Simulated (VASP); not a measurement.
A run of VASP 6.6.1 is set up as follows.

Contents of INCAR:

```
SYSTEM = Be2CdSe
PREC = Accurate
ENCUT = 600
EDIFF = 1E-7
ISMEAR = 0
SIGMA = 0.2
LREAL = .False.
LASPH = .True.
NELM = 120
ALGO = Normal
ISIF = 3
LWAVE = .False.
LCHARG = .False.
GGA = PE
IBRION = 2
NSW = 36
EDIFFG = -0.08
GGA_COMPAT = .False.
NELMIN = 4
```

Contents of KPOINTS:

```
regular mesh
0
Gamma
  7 7 3
  0 0 0
```

Contents of POSCAR:

```
Be2CdSe
1.0
    3.0194710900      0.0000000000      0.0000000000
   -1.5097355500      2.6149386700      0.0000000000
    0.0000000000      0.0000000000      8.2028104500
Be Cd Se
2 1 1
Direct
    0.3333333300      0.6666666700      0.6770768200
    0.3333333300      0.6666666700      0.3229231800
    0.3333333300      0.6666666700      0.0000000000
    0.6666666700      0.3333333300      0.5000000000
```

Potentials or basis: VASP PAW PBE potentials, release 64 (Be, Cd, Se).

The run is started by

```sh
$ cat potpaw_PBE.64/Be/POTCAR potpaw_PBE.64/Cd/POTCAR potpaw_PBE.64/Se/POTCAR > POTCAR
$ mpirun -np 1 vasp_std > vasp.out
```

(1) What does it give for the band gap on the k mesh?

(2) What does it give for the space group after relaxing (to 0.1 Å)?

Answers

(1) zero (bands 11 and 12 overlap by 0.15 eV).

(2) P-6m2 (No. 187).

Caveat: semilocal functionals underestimate gaps, and a narrow one can read as zero.

Time and hardware: the PBE cell relaxation behind this (4 atoms in its input) needed 57 s of wall time on one MPI rank of Intel Xeon 8481C. The host was shared with other jobs, which can slow a run.
